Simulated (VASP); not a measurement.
# GaAs (F-43m) in VASP: single point with r2SCAN

Aim: the single point of GaAs with r2SCAN.

Everything below comes from runs of VASP 6.6.1. Logs are shortened: lines on timing, memory, paths and dates and some standing lists are left out, and cuts for length are marked.

## (1) The cell of the first run

Symmetry: F-43m, No. 216, cubic system. The conventional cell has a = 5.660 Å, b = 5.660 Å, c = 5.660 Å, α = 90.00°, β = 90.00°, γ = 90.00°. Within 3.2 Å of Ga (site symmetry -43m) lie 4 As at 2.45 Å. Within 3.2 Å of As (site symmetry -43m) lie 4 Ga at 2.45 Å.

## (2) Single point, r2SCAN

The input, POSCAR:

```
GaAs
1.0
   11.3200000000      0.0000000000      0.0000000000
    0.0000000000     11.3200000000      0.0000000000
    0.0000000000      0.0000000000     11.3200000000
Ga As
32 32
Direct
    0.0000000000      0.0000000000      0.0000000000
    0.0000000000      0.0000000000      0.5000000000
    0.0000000000      0.5000000000      0.0000000000
    0.0000000000      0.5000000000      0.5000000000
    0.5000000000      0.0000000000      0.0000000000
    0.5000000000      0.0000000000      0.5000000000
    0.5000000000      0.5000000000      0.0000000000
    0.5000000000      0.5000000000      0.5000000000
    0.2500000000      0.2500000000      0.0000000000
    0.2500000000      0.2500000000      0.5000000000
    0.2500000000      0.7500000000      0.0000000000
    0.2500000000      0.7500000000      0.5000000000
    0.7500000000      0.2500000000      0.0000000000
    0.7500000000      0.2500000000      0.5000000000
    0.7500000000      0.7500000000      0.0000000000
    0.7500000000      0.7500000000      0.5000000000
    0.2500000000      0.0000000000      0.2500000000
    0.2500000000      0.0000000000      0.7500000000
    0.2500000000      0.5000000000      0.2500000000
    0.2500000000      0.5000000000      0.7500000000
    0.7500000000      0.0000000000      0.2500000000
    0.7500000000      0.0000000000      0.7500000000
    0.7500000000      0.5000000000      0.2500000000
    0.7500000000      0.5000000000      0.7500000000
    0.0000000000      0.2500000000      0.2500000000
    0.0000000000      0.2500000000      0.7500000000
    0.0000000000      0.7500000000      0.2500000000
    0.0000000000      0.7500000000      0.7500000000
    0.5000000000      0.2500000000      0.2500000000
    0.5000000000      0.2500000000      0.7500000000
    0.5000000000      0.7500000000      0.2500000000
    0.5000000000      0.7500000000      0.7500000000
    0.1250000000      0.1250000000      0.1250000000
    0.1250000000      0.1250000000      0.6250000000
    0.1250000000      0.6250000000      0.1250000000
    0.1250000000      0.6250000000      0.6250000000
    0.6250000000      0.1250000000      0.1250000000
    0.6250000000      0.1250000000      0.6250000000
    0.6250000000      0.6250000000      0.1250000000
    0.6250000000      0.6250000000      0.6250000000
    0.3750000000      0.3750000000      0.1250000000
    0.3750000000      0.3750000000      0.6250000000
    0.3750000000      0.8750000000      0.1250000000
    0.3750000000      0.8750000000      0.6250000000
    0.8750000000      0.3750000000      0.1250000000
    0.8750000000      0.3750000000      0.6250000000
    0.8750000000      0.8750000000      0.1250000000
    0.8750000000      0.8750000000      0.6250000000
    0.3750000000      0.1250000000      0.3750000000
    0.3750000000      0.1250000000      0.8750000000
    0.3750000000      0.6250000000      0.3750000000
    0.3750000000      0.6250000000      0.8750000000
    0.8750000000      0.1250000000      0.3750000000
    0.8750000000      0.1250000000      0.8750000000
    0.8750000000      0.6250000000      0.3750000000
    0.8750000000      0.6250000000      0.8750000000
    0.1250000000      0.3750000000      0.3750000000
    0.1250000000      0.3750000000      0.8750000000
    0.1250000000      0.8750000000      0.3750000000
    0.1250000000      0.8750000000      0.8750000000
    0.6250000000      0.3750000000      0.3750000000
    0.6250000000      0.3750000000      0.8750000000
    0.6250000000      0.8750000000      0.3750000000
    0.6250000000      0.8750000000      0.8750000000
```

The input, INCAR.step1:

```
ALGO = Normal
EDIFF = 1E-4
ENCUT = 520
GGA = PE
ISMEAR = -1
LASPH = T
LCHARG = F
LREAL = Auto
LWAVE = T
NBANDS = 326
NELM = 60
PREC = Accurate
SIGMA = 0.05
```

The input, INCAR.step2:

```
ALGO = Normal
EDIFF = 1E-6
ENCUT = 520
ISIF = 2
ISMEAR = -1
ISTART = 1
LASPH = T
LCHARG = T
LELF = T
LMIXTAU = T
LREAL = Auto
LVHAR = T
LWAVE = F
METAGGA = R2SCAN
NBANDS = 326
NELM = 60
PREC = Accurate
SIGMA = 0.05
```

The input, KPOINTS:

```
k-points
0
Gamma
  1 1 1
```

Potentials or basis: VASP PAW PBE potentials, release 64 (Ga_d, As).

Started as:

```sh
$ cat potpaw_PBE.64/Ga_d/POTCAR potpaw_PBE.64/As/POTCAR > POTCAR
$ cp INCAR.step1 INCAR
$ mpirun -np 1 vasp_gam > vasp.out
$ cp INCAR.step2 INCAR
$ mpirun -np 1 vasp_gam > vasp.out
```

OUTCAR:

```text
EDIFF = 1E-6
   ENCUT = 520
   ISIF = 2
   ISMEAR = -1
   ISTART = 1
   LASPH = T
   LREAL = Auto
   METAGGA = R2SCAN
   NELM = 60
   PREC = Accurate

 ion  position               nearest neighbor table
   1  0.000  0.000  0.000-  33 2.45  47 2.45  54 2.45  60 2.45
   2  0.000  0.000  0.500-  34 2.45  48 2.45  53 2.45  59 2.45
   3  0.000  0.500  0.000-  35 2.45  45 2.45  56 2.45  58 2.45
   4  0.000  0.500  0.500-  36 2.45  46 2.45  55 2.45  57 2.45
   5  0.500  0.000  0.000-  37 2.45  43 2.45  50 2.45  64 2.45
   6  0.500  0.000  0.500-  38 2.45  44 2.45  49 2.45  63 2.45
[... 56 lines left out ...]
  63  0.625  0.875  0.375-   6 2.45  16 2.45  21 2.45  31 2.45
  64  0.625  0.875  0.875-   5 2.45  15 2.45  22 2.45  32 2.45

  LATTYP: Found a simple cubic cell.
 ALAT       =    11.3200000000

  Lattice vectors:

 A1 = (  11.3200000000,   0.0000000000,   0.0000000000)
 A2 = (   0.0000000000,  11.3200000000,   0.0000000000)
 A3 = (   0.0000000000,   0.0000000000,  11.3200000000)

Analysis of symmetry for initial positions (statically):
=====================================================================
 Subroutine PRICEL returns following result:

  LATTYP: Found a face centered cubic cell.
 ALAT       =     5.6600000000

  Lattice vectors:

 A1 = (   2.8300000000,  -2.8300000000,   0.0000000000)
 A2 = (   2.8300000000,   0.0000000000,   2.8300000000)
 A3 = (   0.0000000000,  -2.8300000000,   2.8300000000)

  32 primitive cells build up your supercell.

 Routine SETGRP: Setting up the symmetry group for a
 simple cubic supercell.

 Subroutine GETGRP returns: Found 24 space group operations
 (whereof 24 operations were pure point group operations)
 out of a pool of 48 trial point group operations.

The static configuration has the point symmetry T_d .

Analysis of symmetry for dynamics (positions and initial velocities):
=====================================================================
 Subroutine PRICEL returns following result:

  LATTYP: Found a face centered cubic cell.
 ALAT       =     5.6600000000

  Lattice vectors:

 A1 = (   2.8300000000,  -2.8300000000,   0.0000000000)
 A2 = (   2.8300000000,   0.0000000000,   2.8300000000)
 A3 = (   0.0000000000,  -2.8300000000,   2.8300000000)

  32 primitive cells build up your supercell.

 Routine SETGRP: Setting up the symmetry group for a
 simple cubic supercell.

 Subroutine GETGRP returns: Found 24 space group operations
 (whereof 24 operations were pure point group operations)
 out of a pool of 48 trial point group operations.

The dynamic configuration has the point symmetry T_d .

 Subroutine INISYM returns: Found 24 space group operations
 (whereof 24 operations are pure point group operations),
 and found    32 'primitive' translations

----------------------------------------------------------------------------------------

                                     Primitive cell

  volume of cell :      45.3304

  direct lattice vectors                    reciprocal lattice vectors
     2.830000000 -2.830000000  0.000000000     0.176678445 -0.176678445 -0.176678445
     2.830000000  0.000000000  2.830000000     0.176678445  0.176678445  0.176678445
     0.000000000 -2.830000000  2.830000000    -0.176678445 -0.176678445  0.176678445

  length of vectors
     4.002224382  4.002224382  4.002224382     0.306016044  0.306016044  0.306016044

  position of ions in fractional coordinates (direct lattice)
     0.000000000  0.000000000  0.000000000
     0.750000000  0.750000000  0.750000000

  ion indices of the primitive-cell ions
   primitive index   ion index
                 1           1
                 2          33

----------------------------------------------------------------------------------------

 KPOINTS: k-points

Automatic generation of k-mesh.
 Grid dimensions read from file:
 generate k-points for:    1    1    1

 Generating k-lattice:

  Cartesian coordinates                     Fractional coordinates (reciprocal lattice)
     0.088339223  0.000000000  0.000000000     1.000000000  0.000000000  0.000000000
     0.000000000  0.088339223  0.000000000     0.000000000  1.000000000  0.000000000
     0.000000000  0.000000000  0.088339223     0.000000000  0.000000000  1.000000000

  Length of vectors
     0.088339223  0.088339223  0.088339223

  Shift w.r.t. Gamma in fractional coordinates (k-lattice)
     0.000000000  0.000000000  0.000000000

 Subroutine IBZKPT returns following result:
 ===========================================

 Found      1 irreducible k-points:

 Following reciprocal coordinates:
            Coordinates               Weight
  0.000000  0.000000  0.000000      1.000000
   k-points           NKPTS =      1   k-points in BZ     NKDIM =      1   number of bands    NBANDS=    326
   number of dos      NEDOS =    301   number of ions     NIONS =     64
   total plane-waves  NPLWV = 592704
   dimension x,y,z NGX =    84 NGY =   84 NGZ =   84
   dimension x,y,z NGXF=   168 NGYF=  168 NGZF=  168
   ions per type =              32  32
   NGX,Y,Z   is equivalent  to a cutoff of  12.34, 12.34, 12.34 a.u.
   NGXF,Y,Z  is equivalent  to a cutoff of  24.67, 24.67, 24.67 a.u.
 SYSTEM =  unknown system
   PREC   = accura    normal or accurate (medium, high low for compatibility)
   ISTART =      1    job   : 0-new  1-cont  2-samecut
   ICHARG =      0    charge: 1-file 2-atom 10-const
   ISPIN  =      1    spin polarized calculation?
   LNONCOLLINEAR =      F non collinear calculations
   LSORBIT =      F    spin-orbit coupling
   LASPH  =      T    aspherical Exc in radial PAW
   ENCUT  =  520.0 eV  38.22 Ry    6.18 a.u.  21.05 21.05 21.05*2*pi/ulx,y,z
   NELM   =     60;   NELMIN=  2; NELMDL=  0     # of ELM steps
   EDIFF  = 0.1E-05   stopping-criterion for ELM
   LREAL  =      T    real-space projection
   EDIFFG = 0.1E-04   stopping-criterion for IOM
   NSW    =      0    number of steps for IOM
   IBRION =     -1    ionic relax: 0-MD 1-quasi-New 2-CG
   NFREE  =      0    steps in history (QN), initial steepest desc. (CG)
   ISIF   =      2    stress and relaxation
   ISYM   =      2    0-nonsym 1-usesym 2-fastsym
   POTIM  = 0.5000    time-step for ionic-motion
   TEBEG  =    0.0;   TEEND  =   0.0 temperature during run
   PSTRESS=    0.0 pullay stress
   NELECT =     576.0000    total number of electrons
   NUPDOWN=      -1.0000    fix difference up-down
   EMIN   =  10.00;   EMAX   =-10.00  energy-range for DOS
   EFERMI =   0.00;   METHOD = LEGACY
   ISMEAR =    -1;   SIGMA  =   0.05  broadening in eV -4-tet -1-fermi 0-gaus
   EFERMI_NEDOS =   21; number of points for ismear=-14 and -15
   IALGO  =     38    algorithm
   IMIX   =      4    mixing-type and parameters
     AMIX     =   0.40;   BMIX     =  1.00
     AMIX_MAG =   1.60;   BMIX_MAG =  1.00
  volume/ion in A,a.u.               =      22.67       152.95
  Fermi-wavevector in a.u.,A,eV,Ry     =   1.203287  2.273883 19.699871  1.447900
  Thomas-Fermi vector in A             =   2.339045
   LORBIT       =      0    0 simple, 1 ext, 2 COOP (PROOUT), +10 PAW based schemes
   METAGGA = R2SCAN    functional components
   LHFCALC =     F    Hartree Fock is set to
   AEXX    =    0.0000 exact exchange contribution
   IVDW    =     0    specifies the selected vdW correction
   LEPSILON=     F    determine dielectric tensor
   LRPA    =     F    only Hartree local field effects (RPA)
 non-spin polarized calculation
  energy-cutoff  :      520.00
  volume of cell :     1450.57
 maximum number of plane-waves:     19564
   NGX = 43   NGY = 43   NGZ = 43

 number of electron     576.0000604 magnetization

 Free energy of the ion-electron system (eV)
  ---------------------------------------------------
  ext. energy  EPLUGINS =         0.00000000
  ---------------------------------------------------
  free energy    TOTEN  =      -860.09766657 eV

  energy without entropy =     -860.09742237  energy(sigma->0) =     -860.09754447

 E-fermi :   4.2013     XC(G=0): -10.2191

 val. band max:        3.6927694905   @ k =   0.0000   0.0000   0.0000
 cond. band min:       4.6550060003   @ k =   0.0000   0.0000   0.0000
 fundamental gap:      0.9622365098
 Fermi energy:         4.2012940662

 k-point     1 :       0.0000    0.0000    0.0000
  band No.  band energies     occupation
      1     -11.7137      2.00000
      2     -11.7137      2.00000
      3     -11.7137      2.00000
      4     -11.7009      2.00000
      5     -11.7009      2.00000
      6     -11.7009      2.00000
[... 292 lines left out ...]
    299       5.6197      0.00000
    300       5.9383      0.00000
 [bands above 300 left out]

------------------------ aborting loop because EDIFF is reached ----------------------------------------

  FORCE on cell =-STRESS in cart. coord.  units (eV):
  Direction    XX          YY          ZZ          XY          YZ          ZX
  --------------------------------------------------------------------------------------
  -------------------------------------------------------------------------------------
  Total        5.5692218      5.5692218      5.5692218      0.0000000     -0.0000000      0.0000000
  in kB        6.1512846      6.1512846      6.1512846      0.0000000     -0.0000000      0.0000000
  external PRESSURE =       6.1512846 kB  Pullay stress =       0.0000000 kB

 VOLUME and BASIS-vectors are now :
 -----------------------------------------------------------------------------
  energy-cutoff  :      520.00
  volume of cell :     1450.57
      direct lattice vectors                 reciprocal lattice vectors
    11.320000000  0.000000000  0.000000000     0.088339223  0.000000000  0.000000000
     0.000000000 11.320000000  0.000000000     0.000000000  0.088339223  0.000000000
     0.000000000  0.000000000 11.320000000     0.000000000  0.000000000  0.088339223

 POSITION                                       TOTAL-FORCE (eV/Angst)
 -----------------------------------------------------------------------------------
      0.00000      0.00000      0.00000        -0.000000     -0.000000     -0.000000
      0.00000      0.00000      5.66000         0.000000     -0.000000     -0.000000
      0.00000      5.66000      0.00000         0.000000      0.000000     -0.000000
      0.00000      5.66000      5.66000         0.000000     -0.000000     -0.000000
      5.66000      0.00000      0.00000        -0.000000      0.000000      0.000000
      5.66000      0.00000      5.66000         0.000000      0.000000      0.000000
[... 56 lines left out ...]
      7.07500      9.90500      4.24500         0.000000      0.000000      0.000000
      7.07500      9.90500      9.90500         0.000000     -0.000000      0.000000
 -----------------------------------------------------------------------------------
    total drift:                                0.000000     -0.000000      0.000000

  FREE ENERGIE OF THE ION-ELECTRON SYSTEM (eV)
  ---------------------------------------------------
  free  energy   TOTEN  =      -860.0976665655 eV

  energy  without entropy=     -860.0974223706  energy(sigma->0) =     -860.09754447
```

Wall time 25 min (1 thread of Oxide Virtual Turin-like, shared host); peak memory 1.3 GiB.

Results:

```
Free energy            : -860.0977 eV
Pressure               : 0.6 GPa
Band gap on the k mesh : 0.96 eV
```

Levels at points of the mesh, in eV from the valence-band top:
| k point | band 286 | band 287 | band 288 | band 289 | band 290 | band 291 |
| --- | --- | --- | --- | --- | --- | --- |
| (0.00, 0.00, 0.00) | 0.00 | 0.00 | 0.00 | 0.96 | 1.33 | 1.33 |

Caveat: the k points lie up to 0.56 Å⁻¹ apart; the PAW data sets were made with another functional, which shifts forces and pressure a little; an odd mesh through Γ misses points on the zone boundary, where band edges can lie.
